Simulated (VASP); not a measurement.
# Ba3TaGa3Si2O14 (P321) in VASP: electric field gradients with PBE

Aim: the electric field gradients of Ba3TaGa3Si2O14 with PBE.

Everything below comes from runs of VASP 6.6.1. Logs are shortened: lines on timing, memory, paths and dates and some standing lists are left out, and cuts for length are marked.

### 1 The cell of the first run

The structure is trigonal, space group P321 (No. 150). Conventional cell: a = 8.599 Å, b = 8.599 Å, c = 5.243 Å, α = 90.00°, β = 90.00°, γ = 120.00°. Within 3.8 Å of Ba (site symmetry 2) lie 10 O at 2.68 to 3.79 Å and 4 Si at 3.58 to 3.74 Å and 1 Ta at 3.71 Å and 2 Ga at 3.76 Å. Ta (site symmetry 32) has 6 O at 2.01 Å within 2.7 Å. Within 2.5 Å of Ga (site symmetry 2) lie 4 O at 1.85 to 1.90 Å. Within 2.2 Å of Si (site symmetry 3) lie 4 O at 1.62 to 1.68 Å. O (site symmetry 3) has 1 Si at 1.62 Å within 2.2 Å. O (site symmetry 1) has 1 Si at 1.68 Å and 1 Ga at 1.90 Å within 2.2 Å. Within 2.5 Å of O (site symmetry 1) lie 1 Ga at 1.85 Å and 1 Ta at 2.01 Å.

### 2 Electric field gradients, PBE (14.60 Å³/atom)

File INCAR:

```
PREC = Accurate ; ENCUT = 520
EDIFF = 1E-8 ; ISMEAR = -1
SIGMA = 0.02 ; LREAL = Auto
LASPH = T ; NELM = 60
ALGO = Normal ; ISIF = 2
LWAVE = F ; LCHARG = F
GGA = PE ; LEFG = T
NBANDS = 103
```

File KPOINTS:

```
regular mesh
0
Gamma
  3 3 4
```

File POSCAR:

```
Ba3TaGa3Si2O14
1.0
    8.5993124139      0.0000000000      0.0000000000
   -4.2996562070      7.4472230055      0.0000000000
    0.0000000000      0.0000000000      5.2434092840
Ba Ta Ga Si O
3 1 3 2 14
Direct
    0.4320092207      0.0000000000      0.0000000000
    0.0000000000      0.4320092207      0.0000000000
    0.5679907793      0.5679907793      0.0000000000
    0.0000000000      0.0000000000      0.0000000000
    0.7456293529      0.0000000000      0.5000000000
    0.0000000000      0.7456293529      0.5000000000
    0.2543706471      0.2543706471      0.5000000000
    0.3333333333      0.6666666667      0.4778909481
    0.6666666667      0.3333333333      0.5221090519
    0.3333333333      0.6666666667      0.7866819213
    0.6666666667      0.3333333333      0.2133180787
    0.4735686029      0.2979654636      0.6516383113
    0.7020345364      0.1756031393      0.6516383113
    0.8243968607      0.5264313971      0.6516383113
    0.2979654636      0.4735686029      0.3483616887
    0.1756031393      0.7020345364      0.3483616887
    0.5264313971      0.8243968607      0.3483616887
    0.2186306324      0.1037481923      0.2260510393
    0.8962518077      0.1148824401      0.2260510393
    0.8851175599      0.7813693676      0.2260510393
    0.1037481923      0.2186306324      0.7739489607
    0.1148824401      0.8962518077      0.7739489607
    0.7813693676      0.8851175599      0.7739489607
```

Potentials or basis: VASP PAW PBE potentials, release 64 (Ba_sv, Ta_pv, Ga_d, Si, O).

The run is started by

```bash
cat potpaw_PBE.64/Ba_sv/POTCAR potpaw_PBE.64/Ta_pv/POTCAR potpaw_PBE.64/Ga_d/POTCAR potpaw_PBE.64/Si/POTCAR potpaw_PBE.64/O/POTCAR > POTCAR
mpirun -np 1 vasp_std > vasp.out
```

OUTCAR:

```text
PREC = Accurate
   ENCUT = 520
   EDIFF = 1E-8
   ISMEAR = -1
   LREAL = Auto
   LASPH = T
   NELM = 60
   ISIF = 2
   GGA = PE

 ion  position               nearest neighbor table
   1  0.432  0.000  0.000-  22 2.68  18 2.68  13 2.74  17 2.74  10 2.78  11 2.78  16 3.02  12 3.02
                             8 3.58   9 3.58   4 3.71   8 3.74   9 3.74   5 3.76   5 3.76   2 4.42
   2  0.000  0.432  0.000-  19 2.68  21 2.68  16 2.74  14 2.74  11 2.78  10 2.78  13 3.02  15 3.02
                             9 3.58   8 3.58   4 3.71   9 3.74   8 3.74   6 3.76   6 3.76   1 4.42
   3  0.568  0.568  0.000-  20 2.68  23 2.68  15 2.74  12 2.74  10 2.78  11 2.78  14 3.02  17 3.02
                             8 3.58   9 3.58   4 3.71   8 3.74   9 3.74   7 3.76   7 3.76   2 4.42
   4  0.000  0.000  0.000-  23 2.01  18 2.01  20 2.01  21 2.01  22 2.01  19 2.01   3 3.71   1 3.71
                             2 3.71
   5  0.746  0.000  0.500-  19 1.85  23 1.85  17 1.90  13 1.90   1 3.76   1 3.76
   6  0.000  0.746  0.500-  22 1.85  20 1.85  14 1.90  16 1.90   2 3.76   2 3.76
   7  0.254  0.254  0.500-  21 1.85  18 1.85  12 1.90  15 1.90   3 3.76   3 3.76
   8  0.333  0.667  0.478-  10 1.62  16 1.68  17 1.68  15 1.68   1 3.58   2 3.58   3 3.58   1 3.74
                             2 3.74   3 3.74
   9  0.667  0.333  0.522-  11 1.62  13 1.68  14 1.68  12 1.68   2 3.58   1 3.58   3 3.58   2 3.74
                             1 3.74   3 3.74
  10  0.333  0.667  0.787-   8 1.62   1 2.78   2 2.78   3 2.78
  11  0.667  0.333  0.213-   9 1.62   2 2.78   1 2.78   3 2.78
  12  0.474  0.298  0.652-   9 1.68   7 1.90   3 2.74   1 3.02
  13  0.702  0.176  0.652-   9 1.68   5 1.90   1 2.74   2 3.02
  14  0.824  0.526  0.652-   9 1.68   6 1.90   2 2.74   3 3.02
  15  0.298  0.474  0.348-   8 1.68   7 1.90   3 2.74   2 3.02
  16  0.176  0.702  0.348-   8 1.68   6 1.90   2 2.74   1 3.02
  17  0.526  0.824  0.348-   8 1.68   5 1.90   1 2.74   3 3.02
  18  0.219  0.104  0.226-   7 1.85   4 2.01   1 2.68
  19  0.896  0.115  0.226-   5 1.85   4 2.01   2 2.68
  20  0.885  0.781  0.226-   6 1.85   4 2.01   3 2.68
  21  0.104  0.219  0.774-   7 1.85   4 2.01   2 2.68
  22  0.115  0.896  0.774-   6 1.85   4 2.01   1 2.68
  23  0.781  0.885  0.774-   5 1.85   4 2.01   3 2.68

  LATTYP: Found a hexagonal cell.
 ALAT       =     8.5993124139
 C/A-ratio  =     0.6097475044

  Lattice vectors:

 A1 = (   8.5993124139,   0.0000000000,   0.0000000000)
 A2 = (  -4.2996562070,   7.4472230055,   0.0000000000)
 A3 = (   0.0000000000,   0.0000000000,   5.2434092840)

Analysis of symmetry for initial positions (statically):
=====================================================================
 Subroutine PRICEL returns:
 Original cell was already a primitive cell.

 Routine SETGRP: Setting up the symmetry group for a
 hexagonal supercell.

 Subroutine GETGRP returns: Found  6 space group operations
 (whereof  6 operations were pure point group operations)
 out of a pool of 24 trial point group operations.

The static configuration has the point symmetry D_3 .

Analysis of symmetry for dynamics (positions and initial velocities):
=====================================================================
 Subroutine PRICEL returns:
 Original cell was already a primitive cell.

 Routine SETGRP: Setting up the symmetry group for a
 hexagonal supercell.

 Subroutine GETGRP returns: Found  6 space group operations
 (whereof  6 operations were pure point group operations)
 out of a pool of 24 trial point group operations.

The dynamic configuration has the point symmetry D_3 .

 Subroutine INISYM returns: Found  6 space group operations
 (whereof  6 operations are pure point group operations),
 and found     1 'primitive' translations

----------------------------------------------------------------------------------------

                                     Primitive cell

  volume of cell :     335.7932

  direct lattice vectors                    reciprocal lattice vectors
     8.599312414  0.000000000  0.000000000     0.116288367  0.067139120  0.000000000
    -4.299656207  7.447223005  0.000000000     0.000000000  0.134278240  0.000000000
     0.000000000  0.000000000  5.243409284     0.000000000  0.000000000  0.190715610

  length of vectors
[... 121 lines left out ...]
   NUPDOWN=      -1.0000    fix difference up-down
   EMIN   =  10.00;   EMAX   =-10.00  energy-range for DOS
   EFERMI =   0.00;   METHOD = LEGACY
   ISMEAR =    -1;   SIGMA  =   0.02  broadening in eV -4-tet -1-fermi 0-gaus
   EFERMI_NEDOS =   21; number of points for ismear=-14 and -15
   IALGO  =     38    algorithm
   IMIX   =      4    mixing-type and parameters
     AMIX     =   0.40;   BMIX     =  1.00
     AMIX_MAG =   1.60;   BMIX_MAG =  1.00
  volume/ion in A,a.u.               =      14.60        98.52
  Fermi-wavevector in a.u.,A,eV,Ry     =   1.309866  2.475289 23.344199  1.715750
  Thomas-Fermi vector in A             =   2.440436
   LORBIT       =      0    0 simple, 1 ext, 2 COOP (PROOUT), +10 PAW based schemes
   GGA     = PE    functional components
   LHFCALC =     F    Hartree Fock is set to
   AEXX    =    0.0000 exact exchange contribution
   IVDW    =     0    specifies the selected vdW correction
   LEPSILON=     F    determine dielectric tensor
   LRPA    =     F    only Hartree local field effects (RPA)
 non-spin polarized calculation
  energy-cutoff  :      520.00
  volume of cell :      335.79
 maximum number of plane-waves:      9072
 NGX is ok and might be reduce to    64

 number of electron     171.9999998 magnetization

 Free energy of the ion-electron system (eV)
  ---------------------------------------------------
  ext. energy  EPLUGINS =         0.00000000
  ---------------------------------------------------
  free energy    TOTEN  =      -167.35783656 eV

  energy without entropy =     -167.35783656  energy(sigma->0) =     -167.35783656

 E-fermi :   2.0998     XC(G=0):  -9.9843

 val. band max:        1.5604580319   @ k =   0.3333   0.3333   0.0000
 cond. band min:       5.2320064913   @ k =   0.0000   0.0000   0.0000
 fundamental gap:      3.6715484593
 Fermi energy:         2.0998042313

 k-point     1 :       0.0000    0.0000    0.0000
  band No.  band energies     occupation
      1     -32.2103      2.00000
      2     -32.2103      2.00000
      3     -32.1297      2.00000
      4     -22.9511      2.00000
      5     -22.9031      2.00000
      6     -22.9031      2.00000
[... 999 lines left out ...]
     97       8.9285      0.00000
     98       8.9285      0.00000
 [bands above 98 left out]

------------------------ aborting loop because EDIFF is reached ----------------------------------------

  FORCE on cell =-STRESS in cart. coord.  units (eV):
  Direction    XX          YY          ZZ          XY          YZ          ZX
  --------------------------------------------------------------------------------------
  -------------------------------------------------------------------------------------
  Total        0.2293071      0.2293071     -0.7912663     -0.0000000      0.0000000     -0.0000000
  in kB        1.0940982      1.0940982     -3.7753862     -0.0000000      0.0000000     -0.0000000
  external PRESSURE =      -0.5290632 kB  Pullay stress =       0.0000000 kB

 VOLUME and BASIS-vectors are now :
 -----------------------------------------------------------------------------
  energy-cutoff  :      520.00
  volume of cell :      335.79
      direct lattice vectors                 reciprocal lattice vectors
     8.599312414  0.000000000  0.000000000     0.116288367  0.067139120  0.000000000
    -4.299656207  7.447223005  0.000000000     0.000000000  0.134278240  0.000000000
     0.000000000  0.000000000  5.243409284     0.000000000  0.000000000  0.190715610

 POSITION                                       TOTAL-FORCE (eV/Angst)
 -----------------------------------------------------------------------------------
      3.71498      0.00000      0.00000        -0.005759      0.000000      0.000000
     -1.85749      3.21727      0.00000         0.002880     -0.004988      0.000000
      2.44217      4.22995      0.00000         0.002880      0.004988      0.000000
      0.00000      0.00000      0.00000         0.000000      0.000000      0.000000
      6.41190      0.00000      2.62170         0.010201      0.000000      0.000000
     -3.20595      5.55287      2.62170        -0.005100      0.008834      0.000000
[... 15 lines left out ...]
     -2.86566      6.67459      4.05813        -0.311513     -0.034775      0.006220
      2.91354      6.59167      4.05813         0.125641      0.287166      0.006220
 -----------------------------------------------------------------------------------
    total drift:                               -0.000007     -0.000012      0.000001

  FREE ENERGIE OF THE ION-ELECTRON SYSTEM (eV)
  ---------------------------------------------------
  free  energy   TOTEN  =      -167.3578365582 eV

  energy  without entropy=     -167.3578365582  energy(sigma->0) =     -167.35783656

 Electric field gradients (V/A^2)
---------------------------------------------------------------------
 ion       V_xx      V_yy      V_zz      V_xy      V_xz      V_yz
---------------------------------------------------------------------
   1      -0.451   -61.843    62.294     0.000     0.000   -10.088
   2     -46.495   -15.799    62.294   -26.583     8.736     5.044
   3     -46.495   -15.799    62.294    26.583    -8.736     5.044
   4      44.287    44.288   -88.574     0.001    -0.000     0.000
   5      28.915     3.502   -32.417     0.000    -0.000    40.102
   6       9.855    22.562   -32.417   -11.004   -34.729   -20.051
[... 15 lines left out ...]
  22     -31.560    -2.421    33.981     8.106    12.565    49.715
  23     -16.725   -17.256    33.981   -16.674    36.772   -35.739
---------------------------------------------------------------------

 Electric field gradients after diagonalization (V/A^2)
 (convention: |V_zz| > |V_xx| > |V_yy|)
----------------------------------------------------------------------
 ion       V_xx      V_yy      V_zz     asymmetry (V_yy - V_xx)/ V_zz
----------------------------------------------------------------------
   1     -62.657    -0.451    63.108       0.986
   2     -62.657    -0.451    63.108       0.986
   3     -62.657    -0.451    63.108       0.986
   4      44.288    44.286   -88.574       0.000
   5      29.482    28.915   -58.397       0.010
   6      29.482    28.915   -58.397       0.010
[... 15 lines left out ...]
  22     -37.247   -33.653    70.901       0.051
  23     -37.245   -33.658    70.903       0.051
----------------------------------------------------------------------

           NMR quadrupolar parameters

 Cq : quadrupolar parameter    Cq=e*Q*V_zz/h
 eta: asymmetry parameters     (V_yy - V_xx)/ V_zz
 Q  : nuclear electric quadrupole moment in mb (millibarn)
----------------------------------------------------------------------
 ion       Cq(MHz)       eta       Q (mb)
----------------------------------------------------------------------
   1       0.153       0.986       1.000
   2       0.153       0.986       1.000
   3       0.153       0.986       1.000
   4      -0.214       0.000       1.000
   5      -0.141       0.010       1.000
   6      -0.141       0.010       1.000
[... 15 lines left out ...]
  22       0.171       0.051       1.000
  23       0.171       0.051       1.000
----------------------------------------------------------------------
```

Run time: 13 min. Hardware: 1 thread of Intel Xeon (Emerald Rapids), shared host; peak memory 0.56 GiB.

Results:

* Free energy: -167.3578 eV
* Pressure: -0.1 GPa
* Largest force: 0.487 eV/Å
* Band gap on the k mesh: 3.67 eV (least direct gap 3.76 eV)
* Largest electric field gradient by atom: Ba +63.1; Ta -88.6; Ga -58.4; Si -25.2; O +44.5, +75.5, +70.9 (each value once) V/Å²

Forces on the atoms (eV/Å):
```
Ba  -0.006  0.000  0.000
Ba   0.003 -0.005  0.000
Ba   0.003  0.005  0.000
Ta   0.000  0.000  0.000
Ga   0.010  0.000  0.000
Ga  -0.005  0.009  0.000
Ga  -0.005 -0.009  0.000
Si   0.000  0.000  0.070
Si   0.000  0.000 -0.070
O    0.000  0.000 -0.487
O    0.000  0.000  0.487
O    0.175  0.036 -0.225
O   -0.118  0.134 -0.225
O   -0.057 -0.169 -0.225
O   -0.057  0.169  0.225
O    0.175 -0.036  0.225
O   -0.118 -0.134  0.225
O   -0.312  0.035 -0.006
O    0.126 -0.287 -0.006
O    0.186  0.252 -0.006
O    0.186 -0.252  0.006
O   -0.312 -0.035  0.006
O    0.126  0.287  0.006
```

Stress tensor (GPa, compression positive):
```
 0.11  0.00  0.00
 0.00  0.11  0.00
 0.00  0.00 -0.38
```

Levels at points of the mesh, in eV from the valence-band top:
```
           k point  band 84  band 85  band 86  band 87  band 88  band 89
(0.00, 0.00, 0.00)    -0.18    -0.18    -0.08     3.67     4.75     4.75
(0.00, 0.00, 0.50)    -0.20    -0.09    -0.09     4.38     4.38     5.02
```

Electric field gradients, principal values (V/Å²):
| atom | least | middle | greatest (by size) |
| --- | --- | --- | --- |
| 1 Ba | -0.451 | -62.657 | 63.108 |
| 2 Ba | -0.451 | -62.657 | 63.108 |
| 3 Ba | -0.451 | -62.657 | 63.108 |
| 4 Ta | 44.286 | 44.288 | -88.574 |
| 5 Ga | 28.915 | 29.482 | -58.397 |
| 6 Ga | 28.915 | 29.482 | -58.397 |
| 7 Ga | 28.913 | 29.482 | -58.395 |
| 8 Si | 12.597 | 12.598 | -25.194 |
| 9 Si | 12.597 | 12.598 | -25.194 |
| 10 O | -22.264 | -22.266 | 44.530 |
| 11 O | -22.264 | -22.266 | 44.530 |
| 12 O | -23.430 | -52.108 | 75.539 |
| 13 O | -23.430 | -52.109 | 75.540 |
| 14 O | -23.432 | -52.107 | 75.539 |
| 15 O | -23.430 | -52.108 | 75.539 |
| 16 O | -23.430 | -52.109 | 75.540 |
| 17 O | -23.432 | -52.107 | 75.539 |
| 18 O | -33.655 | -37.246 | 70.902 |
| 19 O | -33.653 | -37.247 | 70.901 |
| 20 O | -33.658 | -37.245 | 70.903 |
| 21 O | -33.655 | -37.246 | 70.902 |
| 22 O | -33.653 | -37.247 | 70.901 |
| 23 O | -33.658 | -37.245 | 70.903 |

Caveat: without QUAD_EFG the Cq values of the log hold for a quadrupole moment of 1 mb, not for the nuclei; spin-orbit coupling is left out, which moves the levels of the heavy elements. A k mesh can miss the band edges.
